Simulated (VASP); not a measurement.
# NiO: phonons with PBE+U

The system is NiO.

```
Ni O
1.0
     4.17000    2.08500    2.08500
     2.08500    4.17000    2.08500
     2.08500    2.08500    4.17000
Ni O
2 2
Direct
  0.00000 0.00000 0.00000
  0.50000 0.50000 0.50000
  0.25000 0.25000 0.25000
  0.75000 0.75000 0.75000
```

| Item | Value |
| --- | --- |
| Program | VASP 6.6.1 |
| Task | phonons |
| Functional | PBE |
| Potentials or basis | VASP PAW PBE potentials, release 64 (Ni, O) |
| Cutoff | 600 eV |
| k mesh | 4 × 4 × 4 |
| Occupations | gaussian, width 0.01 eV |
| Spin | collinear spin, antiferromagnetic start |
| Starting moments | [2.0, -2.0, 0.0, 0.0] μB |
| Hubbard terms | Ni d U = 6.0 eV |
| Dipole correction | no |
| Further INCAR settings | ALGO = Normal; EDIFF = 1e-08; NBANDS = 28; IBRION = 6; POTIM = 0.015; NSW = 1 |

| Property | Result |
| --- | --- |
| Net moment | 0.00 μB per cell |
| Site moments | Ni +1.74, -1.74; O +0.00 μB |
| Valence electrons inside the program's atomic spheres | Ni 9.02; O 5.02 |
| Highest phonon frequency at Γ, LO-TO splitting left out | 537 cm⁻¹ |

Phonon frequencies in cm⁻¹ (negative: imaginary):
| q point | frequencies |
| --- | --- |
| (0.000, 0.000, 0.000) | 0 0 0 196 196 320 331 331 368 378 378 537 |

Eigenvalues of the final occupation matrices:
```csv
site,spin,trace,eigenvalues
site 1 d,1,5.01,0.98 0.98 0.98 1.03 1.03
site 1 d,2,3.26,0.16 0.16 0.98 0.98 0.98
site 2 d,1,3.27,0.16 0.16 0.98 0.98 0.98
site 2 d,2,5.01,0.98 0.98 0.98 1.03 1.03
```

Wall time 16 min on 1 thread of Oxide Virtual Turin-like Processor (shared host), peak memory 0.32 GiB.

Caveat: the k points lie up to 0.62 Å⁻¹ apart; the cell stands under pressure or tension, which shifts response properties. The state reached can hang on the start; a lower one may exist.
